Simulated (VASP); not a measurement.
Write the native input for VASP 6.6.1 that does the following.

* Task: single point
* Functional: PBE
* Potentials or basis: VASP PAW PBE potentials, release 64 (Sc_sv, W_sv)
* Cutoff: 520 eV
* k mesh: 6 × 6 × 4
* Occupations: gaussian, width 0.1 eV
* Spin: no spin polarisation
* Dipole correction: no
* Further INCAR settings: ALGO = Fast; EDIFF = 1e-07; NBANDS = 45

The structure of Sc2W lies in POSCAR:

```
Sc2W
1.0
    4.7992317971      0.0000000000      0.0000000000
   -2.3996158986      4.1562566550      0.0000000000
    0.0000000000      0.0000000000      6.0483883188
Sc W
4 2
Direct
    0.0000000000      0.0000000000      0.7369138427
    0.0000000000      0.0000000000      0.2630861573
    0.3333333333      0.6666666667      0.0000000000
    0.6666666667      0.3333333333      0.0000000000
    0.3333333333      0.6666666667      0.5000000000
    0.6666666667      0.3333333333      0.5000000000
```

One way to write it, as run:

INCAR

```
PREC = Accurate
ENCUT = 520
EDIFF = 1E-7
ISMEAR = 0
SIGMA = 0.1
LREAL = False
LASPH = True
NELM = 60
ALGO = Fast
ISIF = 2
LWAVE = False
LCHARG = False
GGA = PE
NBANDS = 45
```

KPOINTS

```
regular mesh
0
Gamma
  6 6 4
```

Potentials or basis: VASP PAW PBE potentials, release 64 (Sc_sv, W_sv).

Run with:

```sh
$ cat potpaw_PBE.64/Sc_sv/POTCAR potpaw_PBE.64/W_sv/POTCAR > POTCAR
$ mpirun -np 1 vasp_std > vasp.out
```

It gave:

The pressure is 0.0 GPa and the band gap on the k mesh is zero (bands 36 and 37 overlap by 0.43 eV).

Caveat: spin-orbit coupling is left out, which moves the levels of the heavy elements.

Wall time 7.2 min on 1 thread of AMD EPYC 9755 128-Core Processor (shared host), peak memory 0.24 GiB.
